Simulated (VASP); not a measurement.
# F (Fd-3m) in VASP: single point with LDA

Aim: the single point of F with LDA.

Everything below comes from runs of VASP 6.6.1. Logs are shortened: lines on timing, memory, paths and dates and some standing lists are left out, and cuts for length are marked.

### Step 1. The cell of the first run

Symmetry: Fd-3m, No. 227, cubic system. Conventional cell: a = 4.664 Å, b = 4.664 Å, c = 4.664 Å, α = 90.00°, β = 90.00°, γ = 90.00°. Within 2.7 Å of F (site symmetry -43m) lie 4 F at 2.02 Å.

### Step 2. Single point, LDA

File POSCAR:

```
F
1.0
    0.0000000000      2.3319331610      2.3319331610
    2.3319331610      0.0000000000      2.3319331610
    2.3319331610      2.3319331610      0.0000000000
F
2
Direct
   -0.1250000000     -0.1250000000     -0.1250000000
    0.1250000000      0.1250000000      0.1250000000
```

File INCAR.step1:

```
ALGO     = Normal         # electronic algorithm
EDIFF    = 1E-6           # SCF threshold, eV
ENCUT    = 520            # plane-wave cutoff, eV
GGA      = CA             # functional
ISIF     = 2              # what is computed and relaxed
ISMEAR   = -1             # smearing method
LASPH    = True           # aspherical terms in the spheres
LCHARG   = True           # write CHGCAR
LREAL    = False          # projectors in reciprocal space
LWAVE    = False          # write WAVECAR
NBANDS   = 14             # bands
NELM     = 60             # most SCF steps
PREC     = Accurate       # precision mode
SIGMA    = 0.1            # smearing width, eV
```

File KPOINTS.step1:

```
k-points
0
Gamma
  14 14 14
```

File INCAR.step2:

```
ALGO     = Normal         # electronic algorithm
EDIFF    = 1E-6           # SCF threshold, eV
ENCUT    = 520            # plane-wave cutoff, eV
GGA      = CA             # functional
ICHARG   = 11             # starting density
ISIF     = 2              # what is computed and relaxed
ISMEAR   = -5             # smearing method
LASPH    = True           # aspherical terms in the spheres
LCHARG   = False          # write CHGCAR
LORBIT   = 11             # projections on sites
LREAL    = False          # projectors in reciprocal space
LWAVE    = False          # write WAVECAR
NBANDS   = 14             # bands
NEDOS    = 2001           # points of the DOS
NELM     = 60             # most SCF steps
PREC     = Accurate       # precision mode
SIGMA    = 0.1            # smearing width, eV
```

File KPOINTS.step2:

```
k-points
0
Gamma
  21 21 21
```

Potentials or basis: VASP PAW LDA potentials, release 64 (F).

Started as:

```
> cat potpaw_LDA.64/F/POTCAR > POTCAR
> cp INCAR.step1 INCAR
> cp KPOINTS.step1 KPOINTS
> mpirun -np 1 vasp_std > vasp.out
> cp INCAR.step2 INCAR
> cp KPOINTS.step2 KPOINTS
> mpirun -np 1 vasp_std > vasp.out
```

OUTCAR:

```text
EDIFF = 1E-6
   ENCUT = 520
   GGA = CA
   ICHARG = 11
   ISIF = 2
   ISMEAR = -5
   LASPH = True
   LORBIT = 11
   LREAL = False
   NELM = 60
   PREC = Accurate

 ion  position               nearest neighbor table
   1  0.875  0.875  0.875-
   2  0.125  0.125  0.125-

  LATTYP: Found a face centered cubic cell.
 ALAT       =     4.6638663220

  Lattice vectors:

 A1 = (   0.0000000000,   2.3319331610,   2.3319331610)
 A2 = (   2.3319331610,   0.0000000000,   2.3319331610)
 A3 = (   2.3319331610,   2.3319331610,   0.0000000000)

Analysis of symmetry for initial positions (statically):
=====================================================================
 Subroutine PRICEL returns:
 Original cell was already a primitive cell.

 Routine SETGRP: Setting up the symmetry group for a
 face centered cubic supercell.

 Subroutine GETGRP returns: Found 48 space group operations
 (whereof 12 operations were pure point group operations)
 out of a pool of 48 trial point group operations.

The static configuration has the point symmetry D_3d.
 The point group associated with its full space group is O_h .

Analysis of symmetry for dynamics (positions and initial velocities):
=====================================================================
 Subroutine PRICEL returns:
 Original cell was already a primitive cell.

 Routine SETGRP: Setting up the symmetry group for a
 face centered cubic supercell.

 Subroutine GETGRP returns: Found 48 space group operations
 (whereof 12 operations were pure point group operations)
 out of a pool of 48 trial point group operations.

The dynamic configuration has the point symmetry D_3d.
 The point group associated with its full space group is O_h .

 Subroutine INISYM returns: Found 48 space group operations
 (whereof 12 operations are pure point group operations),
 and found     1 'primitive' translations

----------------------------------------------------------------------------------------

                                     Primitive cell

  volume of cell :      25.3617

  direct lattice vectors                    reciprocal lattice vectors
     0.000000000  2.331933161  2.331933161    -0.214414379  0.214414379  0.214414379
     2.331933161  0.000000000  2.331933161     0.214414379 -0.214414379  0.214414379
     2.331933161  2.331933161  0.000000000     0.214414379  0.214414379 -0.214414379

  length of vectors
     3.297851503  3.297851503  3.297851503     0.371376598  0.371376598  0.371376598

  position of ions in fractional coordinates (direct lattice)
     0.875000000  0.875000000  0.875000000
     0.125000000  0.125000000  0.125000000

  ion indices of the primitive-cell ions
   primitive index   ion index
                 1           1
                 2           2

----------------------------------------------------------------------------------------

 KPOINTS: k-points

Automatic generation of k-mesh.
 Grid dimensions read from file:
 generate k-points for:   21   21   21

 Generating k-lattice:

  Cartesian coordinates                     Fractional coordinates (reciprocal lattice)
    -0.010210209  0.010210209  0.010210209     0.047619048  0.000000000  0.000000000
     0.010210209 -0.010210209  0.010210209     0.000000000  0.047619048  0.000000000
     0.010210209  0.010210209 -0.010210209     0.000000000  0.000000000  0.047619048

  Length of vectors
     0.017684600  0.017684600  0.017684600

  Shift w.r.t. Gamma in fractional coordinates (k-lattice)
     0.000000000  0.000000000  0.000000000

 TETIRR: Found   1276 inequivalent tetrahedra from    55566

 Subroutine IBZKPT returns following result:
 ===========================================

 Found    286 irreducible k-points:

 Following reciprocal coordinates:
            Coordinates               Weight
  0.000000  0.000000  0.000000      1.000000
  0.047619  0.000000  0.000000      8.000000
  0.095238  0.000000  0.000000      8.000000
  0.142857  0.000000  0.000000      8.000000
  0.190476  0.000000  0.000000      8.000000
  0.238095  0.000000  0.000000      8.000000
[... 16 lines left out ...]
 -0.428571  0.047619  0.000000     24.000000
 -0.380952  0.047619  0.000000     24.000000
 [... further k-points ...]
   k-points           NKPTS =    286   k-points in BZ     NKDIM =    286   number of bands    NBANDS=     14
   number of dos      NEDOS =   2001   number of ions     NIONS =      2
   total plane-waves  NPLWV =  21952
   dimension x,y,z NGX =    28 NGY =   28 NGZ =   28
   dimension x,y,z NGXF=    56 NGYF=   56 NGZF=   56
   ions per type =               2
   NGX,Y,Z   is equivalent  to a cutoff of  14.11, 14.11, 14.11 a.u.
   NGXF,Y,Z  is equivalent  to a cutoff of  28.23, 28.23, 28.23 a.u.
 SYSTEM =  unknown system
   PREC   = accura    normal or accurate (medium, high low for compatibility)
   ISTART =      0    job   : 0-new  1-cont  2-samecut
   ICHARG =     11    charge: 1-file 2-atom 10-const
   ISPIN  =      1    spin polarized calculation?
   LNONCOLLINEAR =      F non collinear calculations
   LSORBIT =      F    spin-orbit coupling
   LASPH  =      T    aspherical Exc in radial PAW
   ENCUT  =  520.0 eV  38.22 Ry    6.18 a.u.   6.13  6.13  6.13*2*pi/ulx,y,z
   NELM   =     60;   NELMIN=  2; NELMDL=  0     # of ELM steps
   EDIFF  = 0.1E-05   stopping-criterion for ELM
   LREAL  =      F    real-space projection
   EDIFFG = 0.1E-04   stopping-criterion for IOM
   NSW    =      0    number of steps for IOM
   IBRION =     -1    ionic relax: 0-MD 1-quasi-New 2-CG
   NFREE  =      0    steps in history (QN), initial steepest desc. (CG)
   ISIF   =      2    stress and relaxation
   ISYM   =      2    0-nonsym 1-usesym 2-fastsym
   POTIM  = 0.5000    time-step for ionic-motion
   TEBEG  =    0.0;   TEEND  =   0.0 temperature during run
   PSTRESS=    0.0 pullay stress
   NELECT =      14.0000    total number of electrons
   NUPDOWN=      -1.0000    fix difference up-down
   EMIN   =  10.00;   EMAX   =-10.00  energy-range for DOS
   EFERMI =   0.00;   METHOD = LEGACY
   ISMEAR =    -5;   SIGMA  =   0.10  broadening in eV -4-tet -1-fermi 0-gaus
   EFERMI_NEDOS =   21; number of points for ismear=-14 and -15
   IALGO  =     38    algorithm
   IMIX   =      4    mixing-type and parameters
     AMIX     =   0.40;   BMIX     =  1.00
     AMIX_MAG =   1.60;   BMIX_MAG =  1.00
  volume/ion in A,a.u.               =      12.68        85.57
  Fermi-wavevector in a.u.,A,eV,Ry     =   1.342945  2.537797 24.538108  1.803500
  Thomas-Fermi vector in A             =   2.471058
   LORBIT       =     11    0 simple, 1 ext, 2 COOP (PROOUT), +10 PAW based schemes
   GGA     = CA    functional components
   LHFCALC =     F    Hartree Fock is set to
   AEXX    =    0.0000 exact exchange contribution
   IVDW    =     0    specifies the selected vdW correction
   LEPSILON=     F    determine dielectric tensor
   LRPA    =     F    only Hartree local field effects (RPA)
 non-spin polarized calculation
 Fermi weights with tetrahedron method with Bloechl corrections
  energy-cutoff  :      520.00
  volume of cell :       25.36
 maximum number of plane-waves:       701
 NGX is ok and might be reduce to    28

 number of electron      13.9999999 magnetization

 Free energy of the ion-electron system (eV)
  ---------------------------------------------------
  ext. energy  EPLUGINS =         0.00000000
  ---------------------------------------------------
  free energy    TOTEN  =        -2.70561684 eV

  energy without entropy =       -2.70561684  energy(sigma->0) =       -2.70561684

 E-fermi :  -4.1878     XC(G=0):  -9.5180

 val. band max:       -4.1866097727   @ k =   0.4286   0.2381   0.0000
 cond. band min:      -4.1872673522   @ k =  -0.3810   0.2857   0.0000
 fundamental gap:     -0.0006575795
 Fermi energy:        -4.1878183025

 k-point     1 :       0.0000    0.0000    0.0000
  band No.  band energies     occupation
      1     -26.6311      2.00000
      2     -22.8106      2.00000
      3      -7.2281      2.00000
      4      -7.2281      2.00000
      5      -7.2281      2.00000
      6      -5.1010      2.00000
      7      -5.1010      2.00000
      8      -5.1010      2.00000
      9       5.4137      0.00000
     10      20.2848      0.00000
     11      20.2848      0.00000
     12      20.2848      0.00000
     13      21.6133      0.00000
     14      21.6136      0.00000

 k-point     2 :       0.0476    0.0000    0.0000
  band No.  band energies     occupation
      1     -26.6157      2.00000
      2     -22.8285      2.00000
      3      -7.2477      2.00000
      4      -7.2445      2.00000
      5      -7.2445      2.00000
      6      -5.0957      2.00000
      7      -5.0838      2.00000
      8      -5.0838      2.00000
      9       5.4791      0.00000
     10      19.7977      0.00000
     11      19.9904      0.00000
     12      19.9904      0.00000
     13      21.8971      0.00000
     14      21.8972      0.00000

 k-point     3 :       0.0952    0.0000    0.0000
  band No.  band energies     occupation
      1     -26.5716      2.00000
      2     -22.8823      2.00000
      3      -7.3067      2.00000
      4      -7.2906      2.00000
      5      -7.2906      2.00000
      6      -5.0765      2.00000
      7      -5.0353      2.00000
      8      -5.0353      2.00000
      9       5.6694      0.00000
     10      18.8350      0.00000
     11      19.4629      0.00000
     12      19.4629      0.00000
     13      22.1841      0.00000
     14      22.2009      0.00000
[... 324 lines left out ...]
 k-point    23 :      -0.4286    0.0476    0.0000
  band No.  band energies     occupation
      1     -25.7448      2.00000
      2     -23.8393      2.00000
      3      -8.3009      2.00000
      4      -7.7805      2.00000
      5      -7.7108      2.00000
      6      -4.6397      2.00000
      7      -4.5201      2.00000
      8      -4.3569      2.00000
      9       9.0979      0.00000
     10      12.0402      0.00000
     11      17.0875      0.00000
     12      17.1239      0.00000
     13      22.5790      0.00000
     14      23.8455      0.00000

 k-point    24 :      -0.3810    0.0476    0.0000
  band No.  band energies     occupation
      1     -25.8372      2.00000
      2     -23.7366      2.00000
      3      -8.2291      2.00000
      4      -7.7354      2.00000
      5      -7.6879      2.00000
      6      -4.6803      2.00000
      7      -4.5655      2.00000
      8      -4.4009      2.00000
      9       8.6233      0.00000
     10      12.6763      0.00000
     11      17.1858      0.00000
     12      17.2272      0.00000
     13      22.4526      0.00000
     14      23.6582      0.00000

 [... further k-points ...]
[... 5 lines left out ...]
  --------------------------------------------------------------------------------------
  -------------------------------------------------------------------------------------
  Total       -0.3369043     -0.3369043     -0.3369043     -0.0000000      0.0000000     -0.0000000
  in kB      -21.2832909    -21.2832909    -21.2832909     -0.0000000      0.0000000     -0.0000000
  external PRESSURE =     -21.2832909 kB  Pullay stress =       0.0000000 kB

 VOLUME and BASIS-vectors are now :
 -----------------------------------------------------------------------------
  energy-cutoff  :      520.00
  volume of cell :       25.36
      direct lattice vectors                 reciprocal lattice vectors
     0.000000000  2.331933161  2.331933161    -0.214414379  0.214414379  0.214414379
     2.331933161  0.000000000  2.331933161     0.214414379 -0.214414379  0.214414379
     2.331933161  2.331933161  0.000000000     0.214414379  0.214414379 -0.214414379

 POSITION                                       TOTAL-FORCE (eV/Angst)
 -----------------------------------------------------------------------------------
      4.08088      4.08088      4.08088        -0.000000     -0.000000     -0.000000
      0.58298      0.58298      0.58298         0.000000      0.000000      0.000000
 -----------------------------------------------------------------------------------
    total drift:                                0.000000      0.000000     -0.000000

  FREE ENERGIE OF THE ION-ELECTRON SYSTEM (eV)
  ---------------------------------------------------
  free  energy   TOTEN  =        -2.7056168369 eV

  energy  without entropy=       -2.7056168369  energy(sigma->0) =       -2.70561684

 total charge

# of ion       s       p       d       tot
------------------------------------------
    1        1.771   3.982   0.000   5.753
    2        1.771   3.982   0.000   5.753
--------------------------------------------------
tot          3.541   7.965   0.000  11.506
```

Run time: 47 s. Hardware: 1 thread of AMD EPYC 9R45 (Zen 5), shared host; peak memory 0.15 GiB.

What came out:

| Property | Result |
| --- | --- |
| Valence electrons inside the program's atomic spheres | F 5.75 |

Levels at points of the mesh, in eV from the Fermi level:
| k point | band 5 | band 6 | band 7 | band 8 | band 9 | band 10 |
| --- | --- | --- | --- | --- | --- | --- |
| (0.00, 0.00, 0.00) | -3.04 | -0.91 | -0.91 | -0.91 | 9.60 | 24.47 |
